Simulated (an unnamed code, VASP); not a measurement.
## AlAu2: VASP beside the unnamed code

File INCAR:

```
SYSTEM = AlAu2
PREC = Accurate
ENCUT = 520
EDIFF = 1E-6
ISMEAR = -1
SIGMA = 0.05
LREAL = .False.
LASPH = .True.
NELM = 60
ALGO = Fast
ISIF = 2
LWAVE = .False.
LCHARG = .False.
GGA = PS
NBANDS = 20
```

The input KPOINTS:

```
regular mesh
0
Gamma
  11 11 11
  0 0 0
```

POSCAR

```
AlAu2
1.0
   -1.6715144750      1.6715144750      4.3990752400
    1.6715144750     -1.6715144750      4.3990752400
    1.6715144750      1.6715144750     -4.3990752400
Au Al
2 1
Direct
    0.3393570000      0.3351060000     -0.0011560000
    0.6646230000      0.6462790000     -0.0043590000
   -0.0073550000     -0.0092370000     -0.0107130000
```

Contents of input.yaml:

```yaml
crystal:
  lattice:
    - [-1.671514475, 1.671514475, 4.39907524]
    - [1.671514475, -1.671514475, 4.39907524]
    - [1.671514475, 1.671514475, -4.39907524]
  atoms:
    - { symbol: Au, position: [0.339357, 0.335106, -0.001156] }
    - { symbol: Au, position: [0.664623, 0.646279, -0.004359] }
    - { symbol: Al, position: [-0.007355, -0.009237, -0.010713] }
kpoints:
  mp_grid: { grid: [11, 11, 11] }
scf:
  occupations: { method: fermi_dirac, width: 0.05 }
hamiltonian:
  xc: pbesol
  pseudopotentials: { kind: all_electron, lapw: { basis_error: 0.001 } }
output:
  forces: true
  stress: true
  eigenvalues: true
  populations: true
```

Change from the starting cell: atoms moved at random, drawn with an rms of 0.05 Å.

Alike in both runs: task single point; functional PBEsol; k mesh 11 × 11 × 11; occupations fermi-dirac, width 0.05 eV; no spin polarisation.

|  | VASP | unnamed code |
| --- | --- | --- |
| version | VASP 6.6.1 | unnamed code |
| potentials or method | VASP PAW PBE potentials, release 64 (Au, Al), cutoff 520 eV | all-electron LAPW, scalar-relativistic |

The unnamed code gave:

* gap on the k mesh at the Fermi level (eV): none
* pressure (GPa): -2.3
* traceless stress, the component that is largest in VASP (GPa): -1.55
* rms of the force components (eV/Å): 0.215

Estimate VASP's values.

gap on the k mesh at the Fermi level (eV): none; pressure (GPa): -2.5; traceless stress, the component that is largest in VASP (GPa): -1.57; rms of the force components (eV/Å): 0.214.

VASP's potentials were made for PBE, not for PBEsol. Atom by atom the forces differ by 0.001 eV/Å (rms over components). A gap of «none» marks a metal or a gap that the smearing closes. The unnamed code ran all-electron here, and VASP with PAW potentials.

Spin-orbit coupling is off throughout.

Time and hardware:

- unnamed code: 9.5 min of wall time on 2 threads of an Arm Neoverse V2, started by `dft run input.yaml --threads 2 --pin off --max-ram 8192MiB --backend cpu --events-out ev --progress --plain --runs-dir out`.

Each time is that of a single run on a host shared with other jobs, which can slow it. A run may also have computed things that aren't shown. The unnamed code was a development build. These times show the scale of the cost.
